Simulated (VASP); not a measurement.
CsLiCr2Te2S3: single point with PBE

Crystal: CsLiCr2Te2S3.

```
Cs Li Cr Te S
1.0
     3.58055   -4.93677    0.00368
     3.58055    4.93677    0.00368
    -3.04825    0.00000    7.52807
Cs Li Cr Te S
1 1 2 2 3
Direct
  0.07737 0.07737 0.01963
  0.58675 0.58675 0.55782
  0.07897 0.49639 0.56304
  0.49639 0.07897 0.56304
  0.53836 0.84191 0.28868
  0.84191 0.53836 0.28868
  0.83829 0.38154 0.71726
  0.38154 0.83829 0.71726
  0.22788 0.22788 0.49361
```

```yaml
Program: VASP 6.6.1
Task: single point
Functional: PBE
Potentials_or_basis: VASP PAW PBE potentials, release 64 (Cs_sv, Li_sv, Cr_pv, Te, S)
Cutoff: 750 eV
k_mesh: 6 × 6 × 4
Occupations: gaussian, width 0.1 eV
Spin: no spin polarisation
Dipole_correction: no
Further_INCAR_settings: ALGO = Normal; EDIFF = 1e-06; NBANDS = 43
```

| Quantity | Value |
| --- | --- |
| Pressure | 0.0 GPa |
| Largest force | 0.013 eV/Å |
| Band gap on the k mesh | zero (bands 33 and 34 overlap by 0.07 eV) |

Forces on the atoms (eV/Å):
```
Cs  -0.001  0.000 -0.010
Li  -0.002  0.000  0.002
Cr   0.005  0.008 -0.009
Cr   0.005 -0.008 -0.009
Te   0.000 -0.005  0.006
Te   0.000  0.005  0.006
S    0.003  0.001  0.006
S    0.003 -0.001  0.006
S   -0.012  0.000  0.000
```

Levels at points of the mesh, in eV from the Fermi level:
| k point | band 30 | band 31 | band 32 | band 33 | band 34 | band 35 | band 36 | band 37 |
| --- | --- | --- | --- | --- | --- | --- | --- | --- |
| (0.00, 0.00, 0.00) | -1.30 | -1.08 | -0.45 | -0.36 | 0.18 | 0.35 | 0.39 | 0.63 |
| (0.50, 0.00, 0.00) | -1.28 | -0.59 | -0.46 | -0.27 | 0.41 | 0.56 | 0.71 | 0.82 |
| (0.50, 0.50, 0.00) | -1.07 | -0.30 | -0.24 | -0.14 | 0.16 | 0.69 | 0.75 | 1.10 |
| (0.00, 0.00, 0.50) | -1.29 | -1.06 | -0.45 | -0.39 | 0.20 | 0.23 | 0.44 | 0.71 |
| (0.50, 0.00, 0.50) | -1.30 | -0.59 | -0.47 | -0.30 | 0.39 | 0.56 | 0.67 | 0.86 |
| (0.50, 0.50, 0.50) | -1.04 | -0.26 | -0.24 | -0.12 | 0.24 | 0.71 | 0.76 | 1.12 |

Run time: 51 min on 1 thread of Intel Xeon 8259CL, on a shared host, peak memory 1.2 GiB.

Caveat: spin-orbit coupling is left out, which moves the levels of the heavy elements; the run has no spin polarisation. Spin polarisation is off, so any magnetic state and its effect on volume and gap are missing.
